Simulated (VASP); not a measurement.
Set up this calculation in VASP 6.6.1, as the native input.

* Task: single point
* Functional: r2SCAN
* Potentials or basis: VASP PAW PBE potentials, release 64 (Pa, H)
* Cutoff: 520 eV
* k mesh: 12 × 12 × 12
* Occupations: gaussian, width 0.05 eV
* Spin: collinear spin
* Starting moments: [0.05, 0.0] μB
* Dipole correction: no
* Further INCAR settings: ALGO = Normal; EDIFF = 1e-06; NBANDS = 18

Crystal: PaH.

```
Pa H
1.0
     0.00000    2.46575    2.46575
     2.46575    0.00000    2.46575
     2.46575    2.46575    0.00000
Pa H
1 1
Cartesian
  2.4658 2.4658 2.4658
  0.0000 0.0000 0.0000
```

The input as run:

POSCAR

```
PaH
1.0
    0.0000000000      2.4657538445      2.4657538445
    2.4657538445      0.0000000000      2.4657538445
    2.4657538445      2.4657538445      0.0000000000
Pa H
1 1
Direct
    0.5000000000      0.5000000000      0.5000000000
    0.0000000000      0.0000000000      0.0000000000
```

INCAR.step1

```
  ALGO = Normal
  EDIFF = 1E-4
  ENCUT = 520
  GGA = PE
  ISMEAR = 0
  ISPIN = 2
  LASPH = True
  LCHARG = False
  LMAXMIX = 6
  LREAL = False
  LWAVE = True
  MAGMOM = 0.05 0
  NBANDS = 18
  NELM = 150
  PREC = Accurate
  SIGMA = 0.05
```

INCAR.step2

```
  ALGO = Normal
  EDIFF = 1E-6
  ENCUT = 520
  ISIF = 2
  ISMEAR = 0
  ISPIN = 2
  ISTART = 1
  LASPH = True
  LCHARG = False
  LMAXMIX = 6
  LMIXTAU = True
  LORBIT = 11
  LREAL = False
  LWAVE = False
  MAGMOM = 0.05 0
  METAGGA = R2SCAN
  NBANDS = 18
  NELM = 150
  PREC = Accurate
  SIGMA = 0.05
```

KPOINTS

```
k-points
0
Gamma
  12 12 12
```

Potentials or basis: VASP PAW PBE potentials, release 64 (Pa, H).

Run with:

```bash
$ cat potpaw_PBE.64/Pa/POTCAR potpaw_PBE.64/H/POTCAR > POTCAR
$ cp INCAR.step1 INCAR
$ mpirun -np 1 vasp_std > vasp.out
$ cp INCAR.step2 INCAR
$ mpirun -np 1 vasp_std > vasp.out
```

Results of the run:

```
Pressure                                              : -0.1 GPa
Band gap on the k mesh                                : zero (filled and empty bands overlap)
Net moment                                            : 0.00 μB per cell
Valence electrons inside the program's atomic spheres : Pa 10.67; H 0.55
```

Caveat: the PAW data sets were made with another functional, which shifts forces and pressure a little; spin-orbit coupling is left out, which moves the levels of the heavy elements.

It took 6.7 min on 1 thread of Intel(R) Xeon(R) Platinum 8259CL CPU @ 2.50GHz (Skylake/Cascade Lake) (shared host), peak memory 0.25 GiB.
